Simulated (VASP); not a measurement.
A run of VASP 6.6.1 is set up as follows.

Contents of INCAR:

```
ALGO = Normal
EDIFF = 1E-6
ENCUT = 600
GGA = PE
GGA_COMPAT = F
ISIF = 2
ISMEAR = 0
LASPH = T
LCHARG = T
LELF = T
LREAL = F
LVHAR = T
LWAVE = F
NBANDS = 26
NELM = 120
PREC = Accurate
SIGMA = 0.01
```

KPOINTS

```
k-points
0
Gamma
  6 6 2
```

POSCAR

```
GaN
1.0
    3.2184340521      0.0000000000      0.0000000000
   -1.6092170261      2.7872456495      0.0000000000
    0.0000000000      0.0000000000      5.2430136934
Ga N
2 2
Direct
    0.3333333333      0.6666666667     -0.0008688514
    0.6666666667      0.3333333333      0.4991311486
    0.3333333333      0.6666666667      0.3758688514
    0.6666666667      0.3333333333      0.8758688514
```

Potentials or basis: VASP PAW PBE potentials, release 64 (Ga_d, N).

Launch:

```console
$ cat potpaw_PBE.64/Ga_d/POTCAR potpaw_PBE.64/N/POTCAR > POTCAR
$ mpirun -np 1 vasp_std > vasp.out
```

(1) What does it give for the pressure?

(2) Predict the largest force.

Results:

(1) -0.1 GPa.

(2) 0.005 eV/Å.

Caveat: the k points lie up to 0.60 Å⁻¹ apart.

Time and hardware: the PBE single point behind this (4 atoms in its input) took 45 s (wall time) on one MPI rank of Intel Xeon 8481C. The host was shared, so the time is rough.
